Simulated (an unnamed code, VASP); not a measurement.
## Al3GaN4: VASP beside the unnamed code

POSCAR

```
Al3GaN4
1.0
    4.2251878009      0.0000000000      0.0000000000
    0.0000000000      4.2251878009      0.0000000000
    0.0000000000      0.0000000000      4.0491383092
Al Ga N
3 1 4
Direct
    0.5000000000      0.5000000000      0.0000000000
    0.5000000000      0.0000000000      0.5000000000
    0.0000000000      0.5000000000      0.5000000000
    0.0000000000      0.0000000000      0.0000000000
    0.7444581602      0.7444581602      0.2555418398
    0.7444581602      0.2555418398      0.7444581602
    0.2555418398      0.7444581602      0.7444581602
    0.2555418398      0.2555418398      0.2555418398
```

INCAR.step1

```
  PREC = Accurate
  ENCUT = 520
  ISMEAR = 0
  SIGMA = 0.05
  LREAL = False
  LASPH = True
  NELM = 100
  NBANDS = 31
  GGA = PE
  ALGO = Normal
  EDIFF = 1E-4
  LWAVE = True
  LCHARG = False
```

Contents of INCAR.step2:

```
  PREC = Accurate
  ENCUT = 520
  EDIFF = 1E-6
  ISMEAR = 0
  SIGMA = 0.05
  LREAL = False
  LASPH = True
  NELM = 100
  ALGO = Normal
  ISIF = 2
  LWAVE = False
  LCHARG = True
  METAGGA = R2SCAN
  LMIXTAU = True
  LELF = True
  LVHAR = True
  NBANDS = 31
  ISTART = 1
```

KPOINTS

```
regular mesh
0
Gamma
  6 6 6
```

Input for the unnamed code:

```yaml
crystal:
  lattice:
    - [4.2251878009, 0.0, 0.0]
    - [0.0, 4.2251878009, 0.0]
    - [0.0, 0.0, 4.0491383092]
  atoms:
    - { symbol: Al, position: [0.5, 0.5, 0.0] }
    - { symbol: Al, position: [0.5, 0.0, 0.5] }
    - { symbol: Al, position: [0.0, 0.5, 0.5] }
    - { symbol: Ga, position: [0.0, 0.0, 0.0] }
    - { symbol: "N", position: [0.7444581602, 0.7444581602, 0.2555418398] }
    - { symbol: "N", position: [0.7444581602, 0.2555418398, 0.7444581602] }
    - { symbol: "N", position: [0.2555418398, 0.7444581602, 0.7444581602] }
    - { symbol: "N", position: [0.2555418398, 0.2555418398, 0.2555418398] }
basis:
  ecutwfc: 500
kpoints:
  mp_grid: { grid: [6, 6, 6] }
hamiltonian:
  xc: r2scan
scf:
  occupations: { method: gaussian, width: 0.05 }
output:
  forces: true
  stress: true
  eigenvalues: true
```

Change from the starting cell: strain -0.040 along x and y, -0.080 along z, atoms carried along.

Alike in both runs: task single point; functional r2SCAN; k mesh 6 × 6 × 6; occupations gaussian, width 0.05 eV; no spin polarisation.

```csv
,VASP,unnamed code
version,VASP 6.6.1,unnamed code
potentials or method,"VASP PAW PBE potentials, release 64 (Al, Ga_d, N)","scalar-relativistic, plane waves, PAW"
plane-wave cutoff (eV),520,500
valence electrons in the cell,42,42
```

```csv
,VASP,unnamed code,unnamed code less VASP
gap on the k mesh at the Fermi level (eV),3.87,3.88,+0.009
least direct gap on the mesh (eV),3.87,3.88,+0.009
pressure (GPa),47.4,46.9,-0.49
"traceless stress, the component that is largest in VASP (GPa)",2.64,2.63,-0.008
rms of the force components (eV/Å),0.075,0.046,-0.0294
```

VASP's potentials were made for PBE, not for r2SCAN. Atom by atom the forces differ by 0.034 eV/Å (rms over components). Both programs put the cell under a high pressure, so it lies far from rest at this level.

Time and hardware:

- unnamed code: 9.5 s of wall time on 2 threads of an Arm Neoverse V1, started by `dft run input.yaml --threads 2 --pin off --max-ram 5120MiB --backend cpu --events-out ev --progress --plain --runs-dir out`.

Each run was timed once on a shared host, so it is rough. A time includes anything else that the run computed. The unnamed code was a development build. These times show the scale of the cost.
